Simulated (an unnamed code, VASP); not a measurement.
**Two plane-wave programs on Al3BN2**

INCAR

```
  PREC = Accurate
  ENCUT = 600
  EDIFF = 1E-6
  ISMEAR = 0
  SIGMA = 0.1
  LREAL = F
  LASPH = T
  NELM = 120
  ALGO = Normal
  ISIF = 2
  LWAVE = F
  LCHARG = T
  GGA = PE
  LELF = T
  LVHAR = T
  NBANDS = 20
  GGA_COMPAT = F
```

File KPOINTS:

```
regular mesh
0
Gamma
  6 6 4
```

File POSCAR:

```
Al3BN2
1.0
    5.6527816800      0.0000000000      0.0000000000
   -2.8263908400      4.8954525400      0.0000000000
    0.0000000000      0.0000000000      5.8982427100
Al B N
3 1 2
Direct
    0.5000000000      0.0000000000      0.5000000000
    0.0000000000      0.5000000000      0.5000000000
    0.5000000000      0.5000000000      0.5000000000
    0.0000000000      0.0000000000      0.5000000000
    0.3333333300      0.6666666700      0.0000000000
    0.6666666700      0.3333333300      0.0000000000
```

Input for the unnamed code:

```yaml
crystal:
  lattice:
    - [5.65278168, 0.0, 0.0]
    - [-2.82639084, 4.89545254, 0.0]
    - [0.0, 0.0, 5.89824271]
  atoms:
    - { symbol: Al, position: [0.5, 0.0, 0.5] }
    - { symbol: Al, position: [0.0, 0.5, 0.5] }
    - { symbol: Al, position: [0.5, 0.5, 0.5] }
    - { symbol: B, position: [0.0, 0.0, 0.5] }
    - { symbol: "N", position: [0.33333333, 0.66666667, 0.0] }
    - { symbol: "N", position: [0.66666667, 0.33333333, 0.0] }
basis:
  ecutwfc: 420
kpoints:
  mp_grid: { grid: [6, 6, 4] }
hamiltonian:
  xc: pbe
scf:
  occupations: { method: gaussian, width: 0.1 }
  lower_state_search: "off"
output:
  forces: true
  stress: true
  eigenvalues: true
```

Alike in both runs: task single point; functional PBE; k mesh 6 × 6 × 4; occupations gaussian, width 0.1 eV; no spin polarisation.

```csv
,VASP,unnamed code
version,VASP 6.6.1,unnamed code
potentials or method,"VASP PAW PBE potentials, release 64 (Al, B, N)","scalar-relativistic, plane waves, PAW"
plane-wave cutoff (eV),600,420
valence electrons in the cell,22,22
```

|  | VASP | unnamed code | unnamed code less VASP |
| --- | --- | --- | --- |
| gap on the k mesh at the Fermi level (eV) | none | none | - |
| pressure (GPa) | -12.3 | -12.3 | +0.04 |
| traceless stress, the component that is largest in VASP (GPa) | -2.03 | -2.03 | -0.003 |

A gap of «none» marks a metal or a gap that the smearing closes.

Cost of the runs:

- unnamed code: 3.4 s of wall time on 1 thread of an Intel Xeon at 2.7 GHz, started by `dft run input.yaml --threads 1 --pin off --max-ram 2560MiB --backend cpu --events-out ev --progress --plain --runs-dir out`.

Each run was timed once on a host shared with other jobs, which can slow it. A time includes anything else that the run computed. The unnamed code was a development build.
